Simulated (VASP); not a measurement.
# Al5Ni3Pd2 (P4/mmm) in VASP: further runs

The runs below take Al5Ni3Pd2 through single point, with PBE.

Program: VASP 6.6.1. These are calculated values, not measurements. Logs are shortened: lines on timing, memory, paths and dates and some standing lists are left out, and cuts for length are marked.

**1. The cell of the first run**

It takes space group P4/mmm (No. 123, tetragonal). The conventional cell has a = 2.944 Å, b = 2.944 Å, c = 15.111 Å, α = 90.00°, β = 90.00°, γ = 90.00°. Within 3.4 Å of Al (site symmetry 4mm) lie 4 Ni at 2.52 Å and 4 Pd at 2.66 Å and 6 Al at 2.83 to 3.31 Å. Al (site symmetry 4mm) has 8 Ni at 2.52 Å and 6 Al at 2.83 to 2.94 Å within 3.3 Å. Within 3.5 Å of Al (site symmetry 4/mmm) lie 8 Pd at 2.66 Å and 6 Al at 2.94 to 3.31 Å. Ni (site symmetry 4mm) has 8 Al at 2.52 Å and 5 Ni at 2.83 to 2.94 Å and 1 Pd at 3.07 Å within 3.3 Å. Ni (site symmetry 4/mmm) has 8 Al at 2.52 Å and 6 Ni at 2.83 to 2.94 Å within 3.3 Å. Pd (site symmetry 4mm) has 8 Al at 2.66 Å and 5 Pd at 2.94 to 3.31 Å and 1 Ni at 3.07 Å within 3.5 Å.

**2. Single point, PBE**

The input, INCAR:

```
SYSTEM = Al5Ni3Pd2
PREC = Accurate ; ENCUT = 600
EDIFF = 1E-6 ; ISMEAR = 0
SIGMA = 0.2 ; LREAL = .FALSE.
LASPH = .TRUE. ; NELM = 120
ALGO = Normal ; ISIF = 2
LWAVE = .FALSE. ; LCHARG = .FALSE.
GGA = PE ; NBANDS = 44
GGA_COMPAT = .FALSE.
```

The input, KPOINTS:

```
Automatic mesh
0
G
  8 8 2
  0 0 0
```

The input, POSCAR:

```
Al5Ni3Pd2
1.0
    2.9441911567      0.0000000000      0.0000000000
    0.0000000000      2.9441911567      0.0000000000
    0.0000000000      0.0000000000     15.1113782768
Al Ni Pd
5 3 2
Direct
    0.0000000000      0.0000000000      0.7190140911
    0.0000000000      0.0000000000      0.9061071663
    0.0000000000      0.0000000000      0.0938928337
    0.0000000000      0.0000000000      0.2809859089
    0.0000000000      0.0000000000      0.5000000000
    0.5000000000      0.5000000000      0.8125314420
    0.5000000000      0.5000000000      0.0000000000
    0.5000000000      0.5000000000      0.1874685580
    0.5000000000      0.5000000000      0.3906059362
    0.5000000000      0.5000000000      0.6093940638
```

Potentials or basis: VASP PAW PBE potentials, release 64 (Al, Ni, Pd).

The run is started by

```console
$ cat potpaw_PBE.64/Al/POTCAR potpaw_PBE.64/Ni/POTCAR potpaw_PBE.64/Pd/POTCAR > POTCAR
$ mpirun -np 1 vasp_std > vasp.out
```

OUTCAR:

```text
SYSTEM = Al5Ni3Pd2
   PREC = Accurate
   ENCUT = 600
   EDIFF = 1E-6
   ISMEAR = 0
   LREAL = .FALSE.
   LASPH = .TRUE.
   NELM = 120
   ISIF = 2
   GGA = PE

 ion  position               nearest neighbor table
   1  0.000  0.000  0.719-   6 2.52   6 2.52   6 2.52   6 2.52  10 2.66  10 2.66  10 2.66  10 2.66
                             2 2.83   5 3.31
   2  0.000  0.000  0.906-   6 2.52   6 2.52   6 2.52   6 2.52   7 2.52   7 2.52   7 2.52   7 2.52
                             1 2.83   3 2.84
   3  0.000  0.000  0.094-   8 2.52   8 2.52   8 2.52   8 2.52   7 2.52   7 2.52   7 2.52   7 2.52
                             4 2.83   2 2.84
   4  0.000  0.000  0.281-   8 2.52   8 2.52   8 2.52   8 2.52   9 2.66   9 2.66   9 2.66   9 2.66
                             3 2.83   5 3.31
   5  0.000  0.000  0.500-   9 2.66  10 2.66   9 2.66  10 2.66   9 2.66  10 2.66   9 2.66  10 2.66
                             1 3.31   4 3.31
   6  0.500  0.500  0.813-   1 2.52   1 2.52   1 2.52   1 2.52   2 2.52   2 2.52   2 2.52   2 2.52
                             7 2.83  10 3.07
   7  0.500  0.500  0.000-   2 2.52   3 2.52   2 2.52   3 2.52   2 2.52   3 2.52   2 2.52   3 2.52
                             6 2.83   8 2.83
   8  0.500  0.500  0.187-   4 2.52   4 2.52   4 2.52   4 2.52   3 2.52   3 2.52   3 2.52   3 2.52
                             7 2.83   9 3.07
   9  0.500  0.500  0.391-   5 2.66   5 2.66   5 2.66   5 2.66   4 2.66   4 2.66   4 2.66   4 2.66
                             8 3.07  10 3.31
  10  0.500  0.500  0.609-   5 2.66   5 2.66   5 2.66   5 2.66   1 2.66   1 2.66   1 2.66   1 2.66
                             6 3.07   9 3.31

  LATTYP: Found a simple tetragonal cell.
 ALAT       =     2.9441911567
 C/A-ratio  =     5.1326077257

  Lattice vectors:

 A1 = (   2.9441911567,   0.0000000000,   0.0000000000)
 A2 = (   0.0000000000,   2.9441911567,   0.0000000000)
 A3 = (   0.0000000000,   0.0000000000,  15.1113782768)

Analysis of symmetry for initial positions (statically):
=====================================================================
 Subroutine PRICEL returns:
 Original cell was already a primitive cell.

 Routine SETGRP: Setting up the symmetry group for a
 simple tetragonal supercell.

 Subroutine GETGRP returns: Found 16 space group operations
 (whereof 16 operations were pure point group operations)
 out of a pool of 16 trial point group operations.

The static configuration has the point symmetry D_4h.

Analysis of symmetry for dynamics (positions and initial velocities):
=====================================================================
 Subroutine PRICEL returns:
 Original cell was already a primitive cell.

 Routine SETGRP: Setting up the symmetry group for a
 simple tetragonal supercell.

 Subroutine GETGRP returns: Found 16 space group operations
 (whereof 16 operations were pure point group operations)
 out of a pool of 16 trial point group operations.

The dynamic configuration has the point symmetry D_4h.

 Subroutine INISYM returns: Found 16 space group operations
 (whereof 16 operations are pure point group operations),
 and found     1 'primitive' translations

----------------------------------------------------------------------------------------

                                     Primitive cell

  volume of cell :     130.9894

  direct lattice vectors                    reciprocal lattice vectors
     2.944191157  0.000000000  0.000000000     0.339651859  0.000000000  0.000000000
     0.000000000  2.944191157  0.000000000     0.000000000  0.339651859  0.000000000
     0.000000000  0.000000000 15.111378277     0.000000000  0.000000000  0.066175301

  length of vectors
     2.944191157  2.944191157 15.111378277     0.339651859  0.339651859  0.066175301

  position of ions in fractional coordinates (direct lattice)
     0.000000000  0.000000000  0.719014091
     0.000000000  0.000000000  0.906107166
     0.000000000  0.000000000  0.093892834
     0.000000000  0.000000000  0.280985909
     0.000000000  0.000000000  0.500000000
     0.500000000  0.500000000  0.812531442
     0.500000000  0.500000000  0.000000000
     0.500000000  0.500000000  0.187468558
     0.500000000  0.500000000  0.390605936
     0.500000000  0.500000000  0.609394064

  ion indices of the primitive-cell ions
   primitive index   ion index
                 1           1
                 2           2
                 3           3
                 4           4
                 5           5
                 6           6
                 7           7
                 8           8
                 9           9
                10          10

----------------------------------------------------------------------------------------

 KPOINTS: Automatic mesh

Automatic generation of k-mesh.
 Grid dimensions read from file:
 generate k-points for:    8    8    2

 Generating k-lattice:

  Cartesian coordinates                     Fractional coordinates (reciprocal lattice)
     0.042456482  0.000000000  0.000000000     0.125000000  0.000000000  0.000000000
     0.000000000  0.042456482  0.000000000     0.000000000  0.125000000  0.000000000
     0.000000000  0.000000000  0.033087650     0.000000000  0.000000000  0.500000000

  Length of vectors
     0.042456482  0.042456482  0.033087650

  Shift w.r.t. Gamma in fractional coordinates (k-lattice)
     0.000000000  0.000000000  0.000000000

 Subroutine IBZKPT returns following result:
 ===========================================

 Found     30 irreducible k-points:

 Following reciprocal coordinates:
            Coordinates               Weight
  0.000000  0.000000  0.000000      1.000000
  0.125000  0.000000  0.000000      4.000000
  0.250000  0.000000  0.000000      4.000000
  0.375000  0.000000  0.000000      4.000000
  0.500000  0.000000  0.000000      2.000000
  0.125000  0.125000  0.000000      4.000000
[... 16 lines left out ...]
  0.375000  0.125000  0.500000      8.000000
  0.500000  0.125000  0.500000      4.000000
 [... further k-points ...]
   k-points           NKPTS =     30   k-points in BZ     NKDIM =     30   number of bands    NBANDS=     44
   number of dos      NEDOS =    301   number of ions     NIONS =     10
   total plane-waves  NPLWV =  72576
   dimension x,y,z NGX =    24 NGY =   24 NGZ =  126
   dimension x,y,z NGXF=    48 NGYF=   48 NGZF=  252
   ions per type =               5   3   2
   NGX,Y,Z   is equivalent  to a cutoff of  13.55, 13.55, 13.86 a.u.
   NGXF,Y,Z  is equivalent  to a cutoff of  27.10, 27.10, 27.72 a.u.
 SYSTEM =  Al5Ni3Pd2
   PREC   = accura    normal or accurate (medium, high low for compatibility)
   ISTART =      0    job   : 0-new  1-cont  2-samecut
   ICHARG =      2    charge: 1-file 2-atom 10-const
   ISPIN  =      1    spin polarized calculation?
   LNONCOLLINEAR =      F non collinear calculations
   LSORBIT =      F    spin-orbit coupling
   LASPH  =      T    aspherical Exc in radial PAW
   ENCUT  =  600.0 eV  44.10 Ry    6.64 a.u.   5.88  5.88 30.18*2*pi/ulx,y,z
   NELM   =    120;   NELMIN=  2; NELMDL= -5     # of ELM steps
   EDIFF  = 0.1E-05   stopping-criterion for ELM
   LREAL  =      F    real-space projection
   EDIFFG = 0.1E-04   stopping-criterion for IOM
   NSW    =      0    number of steps for IOM
   IBRION =     -1    ionic relax: 0-MD 1-quasi-New 2-CG
   NFREE  =      0    steps in history (QN), initial steepest desc. (CG)
   ISIF   =      2    stress and relaxation
   ISYM   =      2    0-nonsym 1-usesym 2-fastsym
   POTIM  = 0.5000    time-step for ionic-motion
   TEBEG  =    0.0;   TEEND  =   0.0 temperature during run
   PSTRESS=    0.0 pullay stress
   NELECT =      65.0000    total number of electrons
   NUPDOWN=      -1.0000    fix difference up-down
   EMIN   =  10.00;   EMAX   =-10.00  energy-range for DOS
   EFERMI =   0.00;   METHOD = LEGACY
   ISMEAR =     0;   SIGMA  =   0.20  broadening in eV -4-tet -1-fermi 0-gaus
   EFERMI_NEDOS =   21; number of points for ismear=-14 and -15
   IALGO  =     38    algorithm
   IMIX   =      4    mixing-type and parameters
     AMIX     =   0.40;   BMIX     =  1.00
     AMIX_MAG =   1.60;   BMIX_MAG =  1.00
  volume/ion in A,a.u.               =      13.10        88.40
  Fermi-wavevector in a.u.,A,eV,Ry     =   1.296086  2.449248 22.855607  1.679840
  Thomas-Fermi vector in A             =   2.427565
   LORBIT       =      0    0 simple, 1 ext, 2 COOP (PROOUT), +10 PAW based schemes
   GGA     = PE    functional components
   LHFCALC =     F    Hartree Fock is set to
   AEXX    =    0.0000 exact exchange contribution
   IVDW    =     0    specifies the selected vdW correction
   LEPSILON=     F    determine dielectric tensor
   LRPA    =     F    only Hartree local field effects (RPA)
 non-spin polarized calculation
 Gauss-broadening in eV      SIGMA  =   0.20
  energy-cutoff  :      600.00
  volume of cell :      130.99
 maximum number of plane-waves:      4440
 NGX is ok and might be reduce to    24
   NGX = 11   NGY = 11   NGZ = 61

 number of electron      64.9999998 magnetization

 Free energy of the ion-electron system (eV)
  ---------------------------------------------------
  ext. energy  EPLUGINS =         0.00000000
  ---------------------------------------------------
  free energy    TOTEN  =       -52.93798024 eV

  energy without entropy =      -52.86353843  energy(sigma->0) =      -52.90075933

 E-fermi :  10.0040     XC(G=0): -11.9698

 val. band max:       10.0026549045   @ k =   0.2500   0.2500   0.0000
 cond. band min:      10.0407525337   @ k =   0.3750   0.2500   0.5000
 fundamental gap:      0.0380976292
 Fermi energy:        10.0039594931

 k-point     1 :       0.0000    0.0000    0.0000
  band No.  band energies     occupation
      1      -0.7976      2.00000
      2      -0.1271      2.00000
      3       0.0345      2.00000
      4       1.7435      2.00000
      5       2.0185      2.00000
      6       4.2659      2.00000
[... 36 lines left out ...]
     43      17.8744      0.00000
     44      17.9720      0.00000
[... 1040 lines left out ...]
      4       3.7173      2.00000
      5       3.7762      2.00000
      6       3.9539      2.00000
[... 36 lines left out ...]
     43      16.5351      0.00000
     44      17.7069      0.00000

 [... further k-points ...]

------------------------ aborting loop because EDIFF is reached ----------------------------------------

  FORCE on cell =-STRESS in cart. coord.  units (eV):
  Direction    XX          YY          ZZ          XY          YZ          ZX
  --------------------------------------------------------------------------------------
  -------------------------------------------------------------------------------------
  Total        0.2912047      0.2912047     -0.5710387      0.0000000     -0.0000000      0.0000000
  in kB        3.5618280      3.5618280     -6.9845755      0.0000000     -0.0000000      0.0000000
  external PRESSURE =       0.0463602 kB  Pullay stress =       0.0000000 kB

 VOLUME and BASIS-vectors are now :
 -----------------------------------------------------------------------------
  energy-cutoff  :      600.00
  volume of cell :      130.99
      direct lattice vectors                 reciprocal lattice vectors
     2.944191157  0.000000000  0.000000000     0.339651859  0.000000000  0.000000000
     0.000000000  2.944191157  0.000000000     0.000000000  0.339651859  0.000000000
     0.000000000  0.000000000 15.111378277     0.000000000  0.000000000  0.066175301

 POSITION                                       TOTAL-FORCE (eV/Angst)
 -----------------------------------------------------------------------------------
      0.00000      0.00000     10.86529         0.000000     -0.000000     -0.000569
      0.00000      0.00000     13.69253         0.000000     -0.000000     -0.000533
      0.00000      0.00000      1.41885         0.000000     -0.000000      0.000533
      0.00000      0.00000      4.24608         0.000000     -0.000000      0.000569
      0.00000      0.00000      7.55569         0.000000     -0.000000     -0.000000
      1.47210      1.47210     12.27847         0.000000      0.000000      0.013116
      1.47210      1.47210      0.00000         0.000000     -0.000000     -0.000000
      1.47210      1.47210      2.83291        -0.000000      0.000000     -0.013116
      1.47210      1.47210      5.90259         0.000000      0.000000     -0.000037
      1.47210      1.47210      9.20878         0.000000     -0.000000      0.000037
 -----------------------------------------------------------------------------------
    total drift:                                0.000000     -0.000000      0.000000

  FREE ENERGIE OF THE ION-ELECTRON SYSTEM (eV)
  ---------------------------------------------------
  free  energy   TOTEN  =       -52.9379802397 eV

  energy  without entropy=      -52.8635384273  energy(sigma->0) =      -52.90075933
```

Wall time 4.5 min (1 thread of Oxide Virtual Turin-like, shared host); peak memory 0.33 GiB.

What came out:

* Free energy: -52.9380 eV
* Pressure: 0.0 GPa
* Largest force: 0.013 eV/Å
* Band gap on the k mesh: zero (an odd number of electrons rules out a gap without spin polarisation)

Forces in eV/Å, atoms in the order of the input:
```
Al   0.000  0.000 -0.001
Al   0.000  0.000 -0.001
Al   0.000  0.000  0.001
Al   0.000  0.000  0.001
Al   0.000  0.000  0.000
Ni   0.000  0.000  0.013
Ni   0.000  0.000  0.000
Ni   0.000  0.000 -0.013
Pd   0.000  0.000  0.000
Pd   0.000  0.000  0.000
```

(Continued in part 2 of 2.)

The gap in the log of VASP goes by the Fermi energy; the results here count the filled bands.